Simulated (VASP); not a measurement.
Runs of VASP 6.6.1 on PbS. Symmetry: Fm-3m, No. 225, cubic system. Conventional cell: a = 5.931 Å, b = 5.931 Å, c = 5.931 Å, α = 90.00°, β = 90.00°, γ = 90.00°. Pb (site symmetry m-3m) has 6 S at 2.97 Å within 3.9 Å. Within 3.9 Å of S (site symmetry m-3m) lie 6 Pb at 2.97 Å. 

| k mesh | gap on the mesh (eV) | pressure (GPa) |
| --- | --- | --- |
| 3 × 3 × 3 | - | 1.1 |
| 5 × 5 × 5 | - | 2.0 |
| 6 × 6 × 6 | (a) | (b) |
| 4 × 4 × 4 | 0.36 | 2.2 |

Alike in all rows: task single point; level PBE; potentials or basis VASP PAW PBE potentials, release 64 (Pb_d, S); no spin polarisation; cell as given; cutoff (eV) 500; smearing gaussian 0.05 eV.

Problem. Estimate the missing entries.

Solution. (a) 0.37; (b) 2.1.

Caveats: some runs use coarse meshes; spin-orbit coupling is left out, which moves the levels of the heavy elements.

A k mesh can miss the band edges, and the runs leave out spin-orbit coupling on Pb.

Run times: 4 timed runs behind this (PBE single point; inputs of 2 atoms) took 12 to 22 s of wall time each, on one MPI rank of Intel Xeon 8259CL. Launch command: `mpirun -np 1 vasp_std > vasp.out`. The hosts were shared with other jobs, which can slow a run.
